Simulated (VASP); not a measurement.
# HfTeS (P3m1) in VASP: single point with LDA

Aim: the single point of HfTeS with LDA.

Program: VASP 6.6.1. These are calculated values, not measurements. Logs are shortened: lines on timing, memory, paths and dates and some standing lists are left out, and cuts for length are marked.

## 1. The cell of the first run

Symmetry: P3m1, No. 156, trigonal system. The conventional cell has a = 3.815 Å, b = 3.815 Å, c = 6.606 Å, α = 90.00°, β = 90.00°, γ = 120.00°. Within 3.4 Å of Hf (site symmetry 3m) lie 3 S at 2.54 Å and 3 Te at 2.89 Å. Within 3.9 Å of Te (site symmetry 3m) lie 3 Hf at 2.89 Å and 6 Te at 3.82 Å and 3 S at 3.84 Å. Within 3.4 Å of S (site symmetry 3m) lie 3 Hf at 2.54 Å.

## 2. Single point, LDA

INCAR

```
PREC     = Accurate       # precision mode
ENCUT    = 500            # plane-wave cutoff, eV
EDIFF    = 1E-6           # SCF threshold, eV
ISMEAR   = 1              # smearing method
SIGMA    = 0.02           # smearing width, eV
LREAL    = F              # projectors in reciprocal space
LASPH    = T              # aspherical terms in the spheres
NELM     = 120            # most SCF steps
ALGO     = Normal         # electronic algorithm
ISIF     = 2              # what is computed and relaxed
LWAVE    = F              # write WAVECAR
LCHARG   = F              # write CHGCAR
GGA      = CA             # functional
NBANDS   = 18             # bands
GGA_COMPAT= F
```

KPOINTS

```
regular mesh
0
Gamma
  6 6 3
```

POSCAR

```
HfTeS
1.0
    3.8153820000      0.0000000000      0.0000000000
   -1.9076910000      3.3042180000      0.0000000000
    0.0000000000      0.0000000000      6.6061160000
Hf Te S
1 1 1
Direct
    0.3333333333      0.6666666667      0.0298620000
    0.0000000000      0.0000000000      0.7474250000
    0.6666666667      0.3333333333      0.2227140000
```

Potentials or basis: VASP PAW LDA potentials, release 64 (Hf_pv, Te, S).

Started as:

```sh
cat potpaw_LDA.64/Hf_pv/POTCAR potpaw_LDA.64/Te/POTCAR potpaw_LDA.64/S/POTCAR > POTCAR
mpirun -np 1 vasp_std > vasp.out
```

OUTCAR:

```text
PREC = Accurate
   ENCUT = 500
   EDIFF = 1E-6
   ISMEAR = 1
   LREAL = F
   LASPH = T
   NELM = 120
   ISIF = 2
   GGA = CA

 ion  position               nearest neighbor table
   1  0.333  0.667  0.030-   3 2.54   3 2.54   3 2.54   2 2.89   2 2.89   2 2.89
   2  0.000  0.000  0.747-   1 2.89   1 2.89   1 2.89
   3  0.667  0.333  0.223-   1 2.54   1 2.54   1 2.54

  LATTYP: Found a hexagonal cell.
 ALAT       =     3.8153820000
 C/A-ratio  =     1.7314428804

  Lattice vectors:

 A1 = (   3.8153820000,   0.0000000000,   0.0000000000)
 A2 = (  -1.9076910000,   3.3042180000,   0.0000000000)
 A3 = (   0.0000000000,   0.0000000000,   6.6061160000)

Analysis of symmetry for initial positions (statically):
=====================================================================
 Subroutine PRICEL returns:
 Original cell was already a primitive cell.

 Routine SETGRP: Setting up the symmetry group for a
 hexagonal supercell.

 Subroutine GETGRP returns: Found  6 space group operations
 (whereof  6 operations were pure point group operations)
 out of a pool of 24 trial point group operations.

The static configuration has the point symmetry C_3v.

Analysis of symmetry for dynamics (positions and initial velocities):
=====================================================================
 Subroutine PRICEL returns:
 Original cell was already a primitive cell.

 Routine SETGRP: Setting up the symmetry group for a
 hexagonal supercell.

 Subroutine GETGRP returns: Found  6 space group operations
 (whereof  6 operations were pure point group operations)
 out of a pool of 24 trial point group operations.

The dynamic configuration has the point symmetry C_3v.

 Subroutine INISYM returns: Found  6 space group operations
 (whereof  6 operations are pure point group operations),
 and found     1 'primitive' translations

----------------------------------------------------------------------------------------

                                     Primitive cell

  volume of cell :      83.2823

[... 74 lines left out ...]
   ISTART =      0    job   : 0-new  1-cont  2-samecut
   ICHARG =      2    charge: 1-file 2-atom 10-const
   ISPIN  =      1    spin polarized calculation?
   LNONCOLLINEAR =      F non collinear calculations
   LSORBIT =      F    spin-orbit coupling
   LASPH  =      T    aspherical Exc in radial PAW
   ENCUT  =  500.0 eV  36.75 Ry    6.06 a.u.   6.96  6.96 12.04*2*pi/ulx,y,z
   NELM   =    120;   NELMIN=  2; NELMDL= -5     # of ELM steps
   EDIFF  = 0.1E-05   stopping-criterion for ELM
   LREAL  =      F    real-space projection
   EDIFFG = 0.1E-04   stopping-criterion for IOM
   NSW    =      0    number of steps for IOM
   IBRION =     -1    ionic relax: 0-MD 1-quasi-New 2-CG
   NFREE  =      0    steps in history (QN), initial steepest desc. (CG)
   ISIF   =      2    stress and relaxation
   ISYM   =      2    0-nonsym 1-usesym 2-fastsym
   POTIM  = 0.5000    time-step for ionic-motion
   TEBEG  =    0.0;   TEEND  =   0.0 temperature during run
   PSTRESS=    0.0 pullay stress
   NELECT =      22.0000    total number of electrons
   NUPDOWN=      -1.0000    fix difference up-down
   EMIN   =  10.00;   EMAX   =-10.00  energy-range for DOS
   EFERMI =   0.00;   METHOD = LEGACY
   ISMEAR =     1;   SIGMA  =   0.02  broadening in eV -4-tet -1-fermi 0-gaus
   EFERMI_NEDOS =   21; number of points for ismear=-14 and -15
   IALGO  =     38    algorithm
   IMIX   =      4    mixing-type and parameters
     AMIX     =   0.40;   BMIX     =  1.00
     AMIX_MAG =   1.60;   BMIX_MAG =  1.00
  volume/ion in A,a.u.               =      27.76       187.34
  Fermi-wavevector in a.u.,A,eV,Ry     =   1.050424  1.985014 15.012548  1.103391
  Thomas-Fermi vector in A             =   2.185427
   LORBIT       =      0    0 simple, 1 ext, 2 COOP (PROOUT), +10 PAW based schemes
   GGA     = CA    functional components
   LHFCALC =     F    Hartree Fock is set to
   AEXX    =    0.0000 exact exchange contribution
   IVDW    =     0    specifies the selected vdW correction
   LEPSILON=     F    determine dielectric tensor
   LRPA    =     F    only Hartree local field effects (RPA)
 non-spin polarized calculation
 Methfessel and Paxton  Order N= 1 SIGMA  =   0.02
  energy-cutoff  :      500.00
  volume of cell :       83.28
 maximum number of plane-waves:      2134
   NGX = 13   NGY = 13   NGZ = 25

 number of electron      22.0000001 magnetization

 Free energy of the ion-electron system (eV)
  ---------------------------------------------------
  ext. energy  EPLUGINS =         0.00000000
  ---------------------------------------------------
  free energy    TOTEN  =       -22.65093312 eV

  energy without entropy =      -22.65052175  energy(sigma->0) =      -22.65079599

 E-fermi :   4.5008     XC(G=0):  -9.5474

 val. band max:        4.4942620892   @ k =   0.5000   0.0000   0.3333
 cond. band min:       4.5042412365   @ k =   0.0000   0.0000   0.3333
 fundamental gap:      0.0099791473
 Fermi energy:         4.5008212176

 k-point     1 :       0.0000    0.0000    0.0000
  band No.  band energies     occupation
      1     -27.1485      2.00000
      2     -27.1201      2.00000
      3     -27.1201      2.00000
      4      -9.1977      2.00000
      5      -7.0150      2.00000
      6      -0.9790      2.00000
[... 334 lines left out ...]
      5      -6.0333      2.00000
      6      -0.3568      2.00000
[... 10 lines left out ...]
     17       9.6359      0.00000
     18      11.1706      0.00000

------------------------ aborting loop because EDIFF is reached ----------------------------------------

  FORCE on cell =-STRESS in cart. coord.  units (eV):
  Direction    XX          YY          ZZ          XY          YZ          ZX
  --------------------------------------------------------------------------------------
  -------------------------------------------------------------------------------------
  Total       -2.5284583     -2.5284587     -1.2152439      0.0000000      0.0000000      0.0000000
  in kB      -48.6422283    -48.6422361    -23.3787418      0.0000000      0.0000000      0.0000000
  external PRESSURE =     -40.2210688 kB  Pullay stress =       0.0000000 kB

 VOLUME and BASIS-vectors are now :
 -----------------------------------------------------------------------------
  energy-cutoff  :      500.00
  volume of cell :       83.28
      direct lattice vectors                 reciprocal lattice vectors
     3.815382000  0.000000000  0.000000000     0.262096954  0.151321735  0.000000000
    -1.907691000  3.304218000  0.000000000     0.000000000  0.302643470  0.000000000
     0.000000000  0.000000000  6.606116000     0.000000000  0.000000000  0.151374877

 POSITION                                       TOTAL-FORCE (eV/Angst)
 -----------------------------------------------------------------------------------
     -0.00000      2.20281      0.19727         0.000000     -0.000000      0.215150
      0.00000      0.00000      4.93758         0.000000      0.000000      0.074441
      1.90769      1.10141      1.47127        -0.000000      0.000000     -0.289590
 -----------------------------------------------------------------------------------
    total drift:                               -0.000000     -0.000001     -0.000853

  FREE ENERGIE OF THE ION-ELECTRON SYSTEM (eV)
  ---------------------------------------------------
  free  energy   TOTEN  =       -22.6509331174 eV

  energy  without entropy=      -22.6505217458  energy(sigma->0) =      -22.65079599
```

Run time: 33 s. Hardware: 1 thread of Intel Xeon 8259CL, shared host; peak memory 0.17 GiB.

What came out:

| Item | Value |
| --- | --- |
| Free energy | -22.6509 eV |
| Pressure | -4.0 GPa |
| Largest force | 0.290 eV/Å |
| Band gap on the k mesh | zero (bands 11 and 12 overlap by 0.08 eV) |

Forces on the atoms (eV/Å):
```
Hf   0.000  0.000  0.215
Te   0.000  0.000  0.074
S    0.000  0.000 -0.290
```

Levels at points of the mesh, in eV from the Fermi level:
```csv
k point,band 9,band 10,band 11,band 12,band 13,band 14
"(0.00, 0.00, 0.00)",-1.20,0.07,0.07,0.64,0.64,1.28
"(0.50, 0.00, 0.00)",-3.50,-2.51,-1.42,0.07,2.23,2.29
```

Caveat: the cell stands under tension; spin-orbit coupling is left out, which moves the levels of the heavy elements.
